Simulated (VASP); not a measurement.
Input of a VASP 6.6.1 run:

The input INCAR:

```
SYSTEM = Na3B2
PREC = Accurate
ENCUT = 600
EDIFF = 1E-6
ISMEAR = 0
SIGMA = 0.1
LREAL = .FALSE.
LASPH = .TRUE.
NELM = 80
ALGO = Fast
ISIF = 3
LWAVE = .FALSE.
LCHARG = .FALSE.
GGA = PE
IBRION = 2
NSW = 100
EDIFFG = -0.01
```

File KPOINTS:

```
regular mesh
0
G
  12 12 6
  0 0 0
```

POSCAR

```
Na3B2
1.0
    3.8496262540      0.0000000000      0.0000000000
   -1.9248131270      3.3338741311      0.0000000000
    0.0000000000      0.0000000000      8.2811092784
Na B
3 2
Direct
    0.0000000000      0.0000000000      0.0000000000
    0.3333333333      0.6666666667      0.6869763021
    0.6666666667      0.3333333333      0.3130236979
    0.3333333333      0.6666666667      0.0073166288
    0.6666666667      0.3333333333      0.9926833712
```

Potentials or basis: VASP PAW PBE potentials, release 64 (Na_pv, B).

The run is started by

```bash
$ cat potpaw_PBE.64/Na_pv/POTCAR potpaw_PBE.64/B/POTCAR > POTCAR
$ mpirun -np 1 vasp_std > vasp.out
```

(1) What does it give for the relaxed cell?

(2) Predict the space group after relaxing (to 0.1 Å).

Answers

(1) a = 3.857 Å, b = 3.857 Å, c = 8.295 Å, α = 90.00°, β = 90.00°, γ = 120.00°.

(2) P-3m1 (No. 164).

The PBE cell relaxation behind this (5 atoms in its input) needed 18 min of wall time on one MPI rank of AMD EPYC 7R13. The host was shared with other jobs.
